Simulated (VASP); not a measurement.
# Ga16As16H (a cell with a defect) in VASP: notebook, part 2 of 2

VASP 6.6.1.

### 3 Single point, PBE

Input file INCAR:

```
PREC = Accurate ; ENCUT = 400
EDIFF = 1E-6 ; ISMEAR = -1
SIGMA = 0.01 ; LREAL = Auto
LASPH = T ; NELM = 120
ALGO = Normal ; ISIF = 2
LWAVE = F ; LCHARG = F
GGA = PE ; NELECT = 288.0
NBANDS = 166 ; GGA_COMPAT = F
```

Input file KPOINTS:

```
Automatic mesh
0
Gamma
  1 1 1
  0.25 0.25 0.25
```

Input file POSCAR:

```
Ga16As16H
1.0
   -5.6649742000      5.6649742000     -5.6649742000
    5.6649742000      5.6649742000      5.6649742000
    5.6649742000     -5.6649742000     -5.6649742000
Ga As H
16 16 1
Direct
    0.0038145826     -0.0005243111      0.0000000000
   -0.0038145826      0.2461854174      0.7456611063
   -0.0038145826      0.4956611063      0.4961854174
    0.0038145826      0.7500000000      0.2494756889
    0.2505243111      0.0043388937      0.7505243111
    0.2456611063      0.2461854174      0.4961854174
    0.2505243111      0.5005243111      0.2543388937
    0.2617846735      0.7500000000      0.0000000000
    0.5000000000     -0.0005243111      0.5038145826
    0.5000000000      0.2538145826      0.2494756889
    0.5000000000      0.5117846735      0.0000000000
    0.5000000000      0.7500000000      0.7617846735
    0.7382153265     -0.0117846735      0.2382153265
    0.7494756889      0.2538145826      0.0000000000
    0.7543388937      0.5005243111      0.7505243111
    0.7494756889      0.7500000000      0.5038145826
    0.0000000000      0.0000000000      0.7500000000
   -0.0045070213      0.2454929787      0.4954929787
    0.0000000000      0.5000000000      0.2500000000
    0.0045070213      0.7500000000      0.0000000000
    0.2500000000      0.0000000000      0.5000000000
    0.2500000000      0.2500000000      0.2500000000
    0.2454904678      0.4954904678      0.0000000000
    0.2454904678      0.7500000000      0.7454904678
    0.5000000000      0.0045095322      0.2545095322
    0.5000000000      0.2545070213      0.0000000000
    0.5000000000      0.4954904678      0.7454904678
    0.5000000000      0.7500000000      0.5045070213
    0.7545095322      0.0045095322      0.0000000000
    0.7500000000      0.2500000000      0.7500000000
    0.7500000000      0.5000000000      0.5000000000
    0.7545095322      0.7500000000      0.2545095322
    0.5000000000      0.7500000000      0.0000000000
```

Potentials or basis: VASP PAW PBE potentials, release 64 (Ga_d, As, H).

Started as:

```console
$ cat potpaw_PBE.64/Ga_d/POTCAR potpaw_PBE.64/As/POTCAR potpaw_PBE.64/H/POTCAR > POTCAR
$ mpirun -np 1 vasp_std > vasp.out
```

OUTCAR:

```text
PREC = Accurate
   ENCUT = 400
   EDIFF = 1E-6
   ISMEAR = -1
   LREAL = Auto
   LASPH = T
   NELM = 120
   ISIF = 2
   GGA = PE
   NELECT = 288.0

 ion  position               nearest neighbor table
   1  0.004  0.999  0.000-  17 2.44  22 2.44  20 2.45  29 2.46
   2  0.996  0.246  0.746-  17 2.44  30 2.44  18 2.45  23 2.46
   3  0.996  0.496  0.496-  19 2.44  31 2.44  18 2.45  24 2.46
   4  0.004  0.750  0.249-  19 2.44  21 2.44  20 2.45  32 2.46
   5  0.251  0.004  0.751-  17 2.44  21 2.44  26 2.45  24 2.46
   6  0.246  0.246  0.496-  21 2.44  22 2.44  18 2.45  27 2.46
[... 24 lines left out ...]
  31  0.750  0.500  0.500-   3 2.44  10 2.44  15 2.44  16 2.44
  32  0.755  0.750  0.255-  11 2.45  13 2.45   4 2.46  16 2.46
  33  0.500  0.750  0.000-

  LATTYP: Found a body centered cubic cell.
 ALAT       =    11.3299484000

  Lattice vectors:

 A1 = (  -5.6649742000,   5.6649742000,  -5.6649742000)
[... 218 lines left out ...]

 val. band max:        3.2731842714   @ k =   0.2500   0.2500   0.2500
 cond. band min:       5.3355595197   @ k =   0.2500   0.2500   0.2500
 fundamental gap:      2.0623752483
 Fermi energy:         3.2792324969

 k-point     1 :       0.2500    0.2500    0.2500
  band No.  band energies     occupation
      1     -11.0092      2.00000
      2     -11.0092      2.00000
      3     -11.0092      2.00000
      4     -11.0064      2.00000
      5     -11.0064      2.00000
      6     -11.0056      2.00000
[... 148 lines left out ...]
    155       6.1359      0.00000
    156       6.1380      0.00000
 [bands above 156 left out]

------------------------ aborting loop because EDIFF is reached ----------------------------------------

  FORCE on cell =-STRESS in cart. coord.  units (eV):
  Direction    XX          YY          ZZ          XY          YZ          ZX
  --------------------------------------------------------------------------------------
  -------------------------------------------------------------------------------------
  Total        6.6685775      6.6685775      6.6685775     -0.0000000      0.0000000      0.0000000
  in kB       14.6923067     14.6923067     14.6923067     -0.0000000      0.0000000      0.0000000
  external PRESSURE =      14.6923067 kB  Pullay stress =       0.0000000 kB

 VOLUME and BASIS-vectors are now :
 -----------------------------------------------------------------------------
  energy-cutoff  :      400.00
  volume of cell :      727.20
      direct lattice vectors                 reciprocal lattice vectors
    -5.664974200  5.664974200 -5.664974200     0.000000000  0.088261655 -0.088261655
     5.664974200  5.664974200  5.664974200     0.088261655  0.088261655  0.000000000
     5.664974200 -5.664974200 -5.664974200     0.088261655  0.000000000 -0.088261655

 POSITION                                       TOTAL-FORCE (eV/Angst)
 -----------------------------------------------------------------------------------
      5.64039      5.68361      5.64039         0.003825     -0.005459      0.003825
     -0.02458      2.81385     -8.47288         0.003825      0.005459     -0.003825
     -0.02458      5.64039     -5.64633         0.003825      0.003825     -0.005459
      5.64039      2.85707      2.81385         0.003825     -0.003825      0.005459
      2.85707     -2.80791     -5.64633        -0.003825     -0.003825     -0.005459
      2.81385     -0.02458     -2.80791         0.005459      0.003825     -0.003825
[... 25 lines left out ...]
      1.41624      7.08122     -1.46734         0.000000      0.000000      0.004039
      1.41624      7.08122      1.41624         0.000000      0.000000      0.000000
 -----------------------------------------------------------------------------------
    total drift:                               -0.000049     -0.000066      0.000049

  FREE ENERGIE OF THE ION-ELECTRON SYSTEM (eV)
  ---------------------------------------------------
  free  energy   TOTEN  =      -133.8838910906 eV

  energy  without entropy=     -133.8345097387  energy(sigma->0) =     -133.85920041
```

stdout:

```text
POSCAR found type information on POSCAR GaAsH
 POSCAR found :  3 types and      33 ions
 scaLAPACK will be used
 LDA part: xc-table for (Slater+PW92), standard interpolation
 POSCAR, INCAR and KPOINTS ok, starting setup
 FFT: planning ... GRIDC
 FFT: planning ... GRID_SOFT
 FFT: planning ... GRID
 WAVECAR not read
 entering main loop
 the old and the new charge density differ
 old charge density:   289.00000 new  288.00000
    0.125E+01
```

Wall time 11 min (1 thread of Intel Xeon 8259CL, shared host); peak memory 0.58 GiB.

Results:

| Property | Result |
| --- | --- |
| Free energy | -133.8839 eV |
| Largest force | 0.025 eV/Å |

Forces on the atoms (eV/Å):
```
Ga   0.004 -0.005  0.004
Ga   0.004  0.005 -0.004
Ga   0.004  0.004 -0.005
Ga   0.004 -0.004  0.005
Ga  -0.004 -0.004 -0.005
Ga   0.005  0.004 -0.004
Ga  -0.004  0.005  0.004
Ga  -0.015  0.015 -0.015
Ga  -0.005  0.004  0.004
Ga  -0.005 -0.004 -0.004
Ga   0.015  0.015  0.015
Ga   0.015 -0.015 -0.015
Ga  -0.015 -0.015  0.015
Ga  -0.004 -0.005 -0.004
Ga   0.005 -0.004  0.004
Ga  -0.004  0.004  0.005
As   0.000  0.000  0.000
As   0.000  0.000  0.000
As   0.000  0.000  0.000
As   0.000  0.000  0.000
As   0.000  0.000  0.000
As   0.000  0.000  0.000
As   0.000  0.004  0.000
As   0.000  0.000 -0.004
As  -0.004  0.000  0.000
As   0.000  0.000  0.000
As   0.004  0.000  0.000
As   0.000  0.000  0.000
As   0.000 -0.004  0.000
As   0.000  0.000  0.000
As   0.000  0.000  0.000
As   0.000  0.000  0.004
H    0.000  0.000  0.000
```

Caveat: the k points lie up to 0.78 Å⁻¹ apart; the cell carries a net charge on a neutralising background, which shifts energy and pressure; the cell is charged against a uniform background, so pressure and absolute levels hang on convention.
